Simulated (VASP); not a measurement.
Wanted: the native input for a VASP 6.6.1 run.

- Task: single point
- Functional: PBEsol
- Dispersion: D3(BJ)
- Potentials or basis: VASP PAW PBE potentials, release 64 (Hf_pv, Se, W_sv)
- Cutoff: 400 eV
- k mesh: 8 × 8 × 1
- Occupations: methfessel-paxton, width 0.1 eV
- Spin: no spin polarisation
- Dipole correction: yes
- Further INCAR settings: ALGO = Normal; EDIFF = 1e-06; NBANDS = 37; NELMDL = -8

The structure of Hf3WSe2 (an interface model) lies in POSCAR:

```
Hf3WSe2
1.0
    3.2404358845      0.0000000000      0.0000000000
   -1.6202179422      2.8062997953      0.0000000000
    0.0000000000      0.0000000000     25.1902564754
Hf Se W
3 2 1
Direct
    0.6666666667      0.3333333333      0.2778852215
    0.3333333333      0.6666666667      0.3694400172
    0.6666666667      0.3333333333      0.4654037229
    0.3333333333      0.6666666667      0.5452670864
    0.3333333333      0.6666666667      0.6818708101
    0.6666666667      0.3333333333      0.6152471927
```

The input as run:

INCAR

```
SYSTEM = Hf3WSe2
ALGO = Normal
DIPOL = 0.5 0.5 0.493
EDIFF = 1E-6
ENCUT = 400
GGA = PS
GGA_COMPAT = .FALSE.
IDIPOL = 3
ISIF = 2
ISMEAR = 1
IVDW = 12
LASPH = .TRUE.
LCHARG = .TRUE.
LDIPOL = .TRUE.
LELF = .TRUE.
LREAL = .FALSE.
LVACPOTAV = .TRUE.
LVHAR = .TRUE.
LWAVE = .FALSE.
NBANDS = 37
NELM = 120
NELMDL = -8
PREC = Accurate
SIGMA = 0.1
```

KPOINTS

```
k-points
0
G
  8 8 1
  0 0 0
```

Potentials or basis: VASP PAW PBE potentials, release 64 (Hf_pv, Se, W_sv).

Run with:

```bash
$ cat potpaw_PBE.64/Hf_pv/POTCAR potpaw_PBE.64/Se/POTCAR potpaw_PBE.64/W_sv/POTCAR > POTCAR
$ mpirun -np 1 vasp_std > vasp.out
```

It gave:

The largest force is 0.091 eV/Å. The band gap on the k mesh is zero (bands 28 and 29 overlap by 0.70 eV) and the dispersion energy per atom is -0.418 eV.

Caveat: the PAW data sets were made with another functional, which shifts forces and pressure a little; spin-orbit coupling is left out, which moves the levels of the heavy elements.

It took 7.6 min on 1 thread of Intel(R) Xeon(R) Processor (Emerald Rapids), on a shared host, peak memory 0.34 GiB.
